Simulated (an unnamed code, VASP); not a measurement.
## W in VASP and in the unnamed code

```
CELL_PARAMETERS angstrom
0.00000 -2.03000 -2.03000
0.00000 2.03000 -2.03000
4.06000 0.00000 0.00000
ATOMIC_POSITIONS crystal
W 0.43033 0.50000 0.50000
W 0.06967 0.00000 0.00000
```

Change from the starting cell: mode 4 (92.5 1/cm) frozen in, largest displacement -0.200 Å.

Alike in both runs: task single point; functional r2SCAN; k mesh 16 × 16 × 12; occupations gaussian, width 0.15 eV; no spin polarisation.

```csv
,VASP,unnamed code
version,VASP 6.6.1,unnamed code
potentials or method,"VASP PAW PBE potentials, release 64 (W_sv)","scalar-relativistic, plane waves, PAW"
plane-wave cutoff (eV),550,500
valence electrons in the cell,28,28
```

The unnamed code gave:

```
gap on the k mesh at the Fermi level (eV)                     : none
pressure (GPa)                                                : -1.4
traceless stress, the component that is largest in VASP (GPa) : -13.71
rms of the force components (eV/Å)                            : 0.488
```

Task: Estimate VASP's values.

Result: gap on the k mesh at the Fermi level (eV): none; pressure (GPa): -0.3; traceless stress, the component that is largest in VASP (GPa): -13.88; rms of the force components (eV/Å): 0.490.

VASP's potentials were made for PBE, not for r2SCAN. Atom by atom the forces differ by 0.002 eV/Å (rms over components). A gap of «none» marks a metal or a gap that the smearing closes. With one functional, cell and mesh, what is left measures potentials, basis and numerics.

Spin-orbit coupling is off throughout.

Cost of the runs:

|  | VASP | unnamed code |
| --- | --- | --- |
| wall time | not given | 35 s |
| run on | 1 core | 2 threads |
| processor | virtual AMD Turin | Arm Neoverse V1 |
| launch command | `mpirun -np 1 vasp_std > vasp.out` | `dft run input.yaml --threads 2 --pin off --max-ram 5120MiB --backend cpu --events-out ev --progress --plain --runs-dir out` |

Each time is that of a single run on a host shared with other jobs, which can slow it. A time includes anything else that the run computed. The unnamed code was a development build. These times show the scale of the cost.
